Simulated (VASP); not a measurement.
# Cd4Ag2Hg (P1) in VASP: notebook, part 2 of 3

VASP 6.6.1.

## (3) Single point, PBE

Contents of INCAR:

```
SYSTEM = Cd4Ag2Hg
  PREC = Accurate
  ENCUT = 400
  EDIFF = 1E-6
  ISMEAR = 1
  SIGMA = 0.15
  LREAL = .FALSE.
  LASPH = .TRUE.
  NELM = 120
  ALGO = Normal
  ISIF = 2
  LWAVE = .FALSE.
  LCHARG = .TRUE.
  GGA = PE
  LELF = .TRUE.
  LVHAR = .TRUE.
  NBANDS = 50
  GGA_COMPAT = .FALSE.
```

Contents of KPOINTS:

```
Automatic mesh
0
G
  3 3 3
  0 0 0
```

Contents of POSCAR:

```
Cd4Ag2Hg
1.0
    0.0000000000      5.5487330000     -0.0000002500
    5.5487330000      0.0000000000     -0.0000002500
    2.7743662500      2.7743662500     -5.5482942500
Hg Ag Cd
1 2 4
Direct
   -0.0027305692     -0.0018298230     -0.0013750170
    0.4990793263      0.4915091296      0.0008960866
    0.7475055668      0.2434232835      0.4988830130
    0.3774829796      0.4081550267      0.7339754563
    0.5972735178      0.0963168129      0.2729415129
    0.8857502237      0.8690889426      0.7448877754
    0.1424247790      0.6375628582      0.2511185857
```

Potentials or basis: VASP PAW PBE potentials, release 64 (Hg, Ag, Cd).

Command:

```bash
cat potpaw_PBE.64/Hg/POTCAR potpaw_PBE.64/Ag/POTCAR potpaw_PBE.64/Cd/POTCAR > POTCAR
mpirun -np 1 vasp_std > vasp.out
```

OUTCAR:

```text
SYSTEM = Cd4Ag2Hg
   PREC = Accurate
   ENCUT = 400
   EDIFF = 1E-6
   ISMEAR = 1
   LREAL = .FALSE.
   LASPH = .TRUE.
   NELM = 120
   ISIF = 2
   GGA = PE

 ion  position               nearest neighbor table
   1  0.997  0.998  0.999-   6 2.40   7 2.43   5 2.48   4 2.53
   2  0.499  0.492  0.001-   4 2.38   7 2.42   6 2.45   5 2.46
   3  0.748  0.243  0.499-   5 2.41   6 2.43   4 2.47   7 2.53
   4  0.377  0.408  0.734-   2 2.38   3 2.47   1 2.53   5 3.60   6 3.74   7 3.76
   5  0.597  0.096  0.273-   3 2.41   2 2.46   1 2.48   4 3.60   7 3.67   6 3.72
   6  0.886  0.869  0.745-   1 2.40   3 2.43   2 2.45   5 3.72   4 3.74
   7  0.142  0.638  0.251-   2 2.42   1 2.43   3 2.53   5 3.67   4 3.76

  LATTYP: Found a body centered tetragonal cell.
 ALAT       =     5.5487330000
 C/A-ratio  =     1.9998417657

  Lattice vectors:

 A1 = (  -2.7743662500,   2.7743667500,   5.5482940000)
 A2 = (   2.7743667500,  -2.7743662500,   5.5482940000)
 A3 = (   2.7743662500,   2.7743662500,  -5.5482942500)

Analysis of symmetry for initial positions (statically):
=====================================================================
 Subroutine PRICEL returns:
 Original cell was already a primitive cell.

 Routine SETGRP: Setting up the symmetry group for a
 body centered tetragonal supercell.

 Subroutine GETGRP returns: Found  1 space group operations
 (whereof  1 operations were pure point group operations)
 out of a pool of 16 trial point group operations.

The static configuration has the point symmetry C_1 .

Analysis of symmetry for dynamics (positions and initial velocities):
=====================================================================
 Subroutine PRICEL returns:
 Original cell was already a primitive cell.

 Routine SETGRP: Setting up the symmetry group for a
 body centered tetragonal supercell.

 Subroutine GETGRP returns: Found  1 space group operations
 (whereof  1 operations were pure point group operations)
 out of a pool of 16 trial point group operations.

The dynamic configuration has the point symmetry C_1 .

 Subroutine INISYM returns: Found  1 space group operations
 (whereof  1 operations are pure point group operations),
 and found     1 'primitive' translations

----------------------------------------------------------------------------------------

                                     Primitive cell

  volume of cell :     170.8233

  direct lattice vectors                    reciprocal lattice vectors
     0.000000000  5.548733000 -0.000000250     0.000000004  0.180221327  0.090117783
     5.548733000  0.000000000 -0.000000250     0.180221327  0.000000004  0.090117783
     2.774366250  2.774366250 -5.548294250    -0.000000008 -0.000000008 -0.180235582

  length of vectors
     5.548733000  5.548733000  6.795423847     0.201496753  0.201496753  0.180235582

  position of ions in fractional coordinates (direct lattice)
     0.997269431  0.998170177  0.998624983
     0.499079326  0.491509130  0.000896087
     0.747505567  0.243423284  0.498883013
     0.377482980  0.408155027  0.733975456
     0.597273518  0.096316813  0.272941513
     0.885750224  0.869088943  0.744887775
     0.142424779  0.637562858  0.251118586

  ion indices of the primitive-cell ions
   primitive index   ion index
                 1           1
                 2           2
                 3           3
[... 43 lines left out ...]
  0.333333  0.333333  0.333333      2.000000
  0.000000  0.000000  0.333333      2.000000
 -0.333333  0.000000  0.333333      2.000000
 -0.000000  0.333333 -0.333333      2.000000
   k-points           NKPTS =     14   k-points in BZ     NKDIM =     14   number of bands    NBANDS=     50
   number of dos      NEDOS =    301   number of ions     NIONS =      7
   total plane-waves  NPLWV =  62208
   dimension x,y,z NGX =    36 NGY =   36 NGZ =   48
   dimension x,y,z NGXF=    72 NGYF=   72 NGZF=   96
   ions per type =               1   2   4
   NGX,Y,Z   is equivalent  to a cutoff of  10.79, 10.79, 11.74 a.u.
   NGXF,Y,Z  is equivalent  to a cutoff of  21.57, 21.57, 23.49 a.u.
 SYSTEM =  Cd4Ag2Hg
   PREC   = accura    normal or accurate (medium, high low for compatibility)
   ISTART =      0    job   : 0-new  1-cont  2-samecut
   ICHARG =      2    charge: 1-file 2-atom 10-const
   ISPIN  =      1    spin polarized calculation?
   LNONCOLLINEAR =      F non collinear calculations
   LSORBIT =      F    spin-orbit coupling
   LASPH  =      T    aspherical Exc in radial PAW
   ENCUT  =  400.0 eV  29.40 Ry    5.42 a.u.   9.05  9.05 11.08*2*pi/ulx,y,z
   NELM   =    120;   NELMIN=  2; NELMDL= -5     # of ELM steps
   EDIFF  = 0.1E-05   stopping-criterion for ELM
   LREAL  =      F    real-space projection
   EDIFFG = 0.1E-04   stopping-criterion for IOM
   NSW    =      0    number of steps for IOM
   IBRION =     -1    ionic relax: 0-MD 1-quasi-New 2-CG
   NFREE  =      0    steps in history (QN), initial steepest desc. (CG)
   ISIF   =      2    stress and relaxation
   ISYM   =      2    0-nonsym 1-usesym 2-fastsym
   POTIM  = 0.5000    time-step for ionic-motion
   TEBEG  =    0.0;   TEEND  =   0.0 temperature during run
   PSTRESS=    0.0 pullay stress
   NELECT =      82.0000    total number of electrons
   NUPDOWN=      -1.0000    fix difference up-down
   EMIN   =  10.00;   EMAX   =-10.00  energy-range for DOS
   EFERMI =   0.00;   METHOD = LEGACY
   ISMEAR =     1;   SIGMA  =   0.15  broadening in eV -4-tet -1-fermi 0-gaus
   EFERMI_NEDOS =   21; number of points for ismear=-14 and -15
   IALGO  =     38    algorithm
   IMIX   =      4    mixing-type and parameters
     AMIX     =   0.40;   BMIX     =  1.00
     AMIX_MAG =   1.60;   BMIX_MAG =  1.00
  volume/ion in A,a.u.               =      24.40       164.68
  Fermi-wavevector in a.u.,A,eV,Ry     =   1.281830  2.422307 22.355569  1.643088
  Thomas-Fermi vector in A             =   2.414177
   LORBIT       =      0    0 simple, 1 ext, 2 COOP (PROOUT), +10 PAW based schemes
   GGA     = PE    functional components
   LHFCALC =     F    Hartree Fock is set to
   AEXX    =    0.0000 exact exchange contribution
   IVDW    =     0    specifies the selected vdW correction
   LEPSILON=     F    determine dielectric tensor
   LRPA    =     F    only Hartree local field effects (RPA)
 non-spin polarized calculation
 Methfessel and Paxton  Order N= 1 SIGMA  =   0.15
  energy-cutoff  :      400.00
  volume of cell :      170.82
 maximum number of plane-waves:      3111
   NGX = 19   NGY = 19   NGZ = 23

 number of electron      82.0000001 magnetization

 Free energy of the ion-electron system (eV)
  ---------------------------------------------------
  ext. energy  EPLUGINS =         0.00000000
  ---------------------------------------------------
  free energy    TOTEN  =        -1.60580833 eV

  energy without entropy =       -1.59404774  energy(sigma->0) =       -1.60188813

 E-fermi :   3.0710     XC(G=0): -10.1131

 val. band max:        3.0637106888   @ k =  -0.3333   0.0000  -0.3333
 cond. band min:       3.1071965471   @ k =  -0.3333   0.3333  -0.3333
 fundamental gap:      0.0434858583
 Fermi energy:         3.0710316923

 k-point     1 :       0.0000    0.0000    0.0000
  band No.  band energies     occupation
      1      -7.0574      2.00000
      2      -6.9340      2.00000
      3      -6.8347      2.00000
      4      -6.6823      2.00000
      5      -6.6074      2.00000
      6      -6.5398      2.00000
[... 731 lines left out ...]
     49       6.7763      0.00000
     50       8.6355      0.00000

------------------------ aborting loop because EDIFF is reached ----------------------------------------

  FORCE on cell =-STRESS in cart. coord.  units (eV):
  Direction    XX          YY          ZZ          XY          YZ          ZX
  --------------------------------------------------------------------------------------
  -------------------------------------------------------------------------------------
  Total       24.9674723     25.2232741     23.5663696      0.3937030     -4.1704541     -2.6977619
  in kB      234.1736570    236.5728606    221.0325050      3.6925997    -39.1153126    -25.3027121
  external PRESSURE =     230.5930075 kB  Pullay stress =       0.0000000 kB

 VOLUME and BASIS-vectors are now :
 -----------------------------------------------------------------------------
  energy-cutoff  :      400.00
  volume of cell :      170.82
      direct lattice vectors                 reciprocal lattice vectors
     0.000000000  5.548733000 -0.000000250     0.000000004  0.180221327  0.090117783
     5.548733000  0.000000000 -0.000000250     0.180221327  0.000000004  0.090117783
     2.774366250  2.774366250 -5.548294250    -0.000000008 -0.000000008 -0.180235582

 POSITION                                       TOTAL-FORCE (eV/Angst)
 -----------------------------------------------------------------------------------
      8.30913      8.30413     -5.54067         1.445328      0.574126      0.082924
      2.72974      2.77174     -0.00497        -0.055969      0.856600     -0.486050
      2.73478      5.53179     -2.76795         0.944406      0.465076      0.197152
      4.30106      4.13087     -4.07231         1.098610     -1.893021      2.293813
      1.29168      4.07135     -1.51436        -1.504160     -2.339623     -1.693865
      6.88893      6.98138     -4.13286        -2.645674      0.567599      2.364714
      4.23436      1.48697     -1.39328         0.717459      1.769243     -2.758689
 -----------------------------------------------------------------------------------
    total drift:                               -0.001135     -0.000257      0.000365

  FREE ENERGIE OF THE ION-ELECTRON SYSTEM (eV)
  ---------------------------------------------------
  free  energy   TOTEN  =        -1.6058083291 eV

  energy  without entropy=       -1.5940477402  energy(sigma->0) =       -1.60188813
```

Wall time 76 s (1 thread of Intel Xeon (Emerald Rapids), shared host); peak memory 0.27 GiB.

What came out:

```
Free energy            : -1.6058 eV
Pressure               : 23.1 GPa
Largest force          : 3.594 eV/Å
Band gap on the k mesh : zero (bands 41 and 42 overlap by 1.54 eV)
```

Forces in eV/Å, atoms in the order of the input:
```
Hg   1.445  0.574  0.083
Ag  -0.056  0.857 -0.486
Ag   0.944  0.465  0.197
Cd   1.099 -1.893  2.294
Cd  -1.504 -2.340 -1.694
Cd  -2.646  0.568  2.365
Cd   0.717  1.769 -2.759
```

Stress tensor (GPa, compression positive):
```
23.42  0.37 -2.53
 0.37 23.66 -3.91
-2.53 -3.91 22.10
```

Levels at points of the mesh, in eV from the Fermi level:
| k point | band 39 | band 40 | band 41 | band 42 | band 43 | band 44 |
| --- | --- | --- | --- | --- | --- | --- |
| (0.00, 0.00, 0.00) | -1.38 | -1.33 | -1.24 | 0.19 | 0.21 | 0.81 |

Caveat: the k points lie up to 0.42 Å⁻¹ apart, too coarse for converged energies and pressures of a metal; spin-orbit coupling is left out, which moves the levels of the heavy elements; forces of over 1 eV/Å act on the atoms, so gaps and moduli don't describe the material at rest.

(Continued in part 3 of 3.)

The gap in the log of VASP goes by the Fermi energy; the results here count the filled bands.